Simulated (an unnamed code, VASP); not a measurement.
Two plane-wave programs on GdSe

```
Gd Se
1.0
     0.00000    2.88550    2.88550
     2.88550    0.00000    2.88550
     2.88550    2.88550    0.00000
Gd Se
1 1
Direct
  0.50000 0.50000 0.50000
  0.00000 0.00000 0.00000
```

Alike in both runs: task single point; functional r2SCAN; k mesh 6 × 6 × 6; occupations gaussian, width 0.05 eV; collinear spin.

|  | VASP | unnamed code |
| --- | --- | --- |
| version | VASP 6.6.1 | unnamed code |
| potentials or method | VASP PAW PBE potentials, release 64 (Gd, Se) | scalar-relativistic, plane waves, PAW |
| plane-wave cutoff (eV) | 800 | 500 |
| valence electrons in the cell | 24 | 34 |

The unnamed code gave:

```
gap on the k mesh at the Fermi level (eV)                     : none
pressure (GPa)                                                : 2.2
net moment per atom (μB)                                      : 3.54
size of the moment on the site where the two differ most (μB) : 7.00
```

Task: What did VASP give for the same quantities?

Result: gap on the k mesh at the Fermi level (eV): none; pressure (GPa): 2.2; net moment per atom (μB): 3.53; size of the moment on the site where the two differ most (μB): 6.76.

VASP's potentials were made for PBE, not for r2SCAN. Site moments also hang on the region over which each program counts them. A gap of «none» marks a metal or a gap that the smearing closes. VASP's potentials hold 24 valence electrons a cell and the unnamed code's 34, so a difference there can come from the potentials and not from the codes. The unnamed code's warnings: stability check not made.

Neither program's run includes spin-orbit coupling.

How long it took:

- unnamed code: 20 s of wall time on 2 threads of an Arm Neoverse N1, started by `dft run input.yaml --threads 2 --pin off --max-ram 3072MiB --backend cpu --events-out ev --progress --plain --runs-dir out`.

Each run was timed once on a shared host, so it is rough. A time includes anything else that the run computed. The unnamed code was a development build.
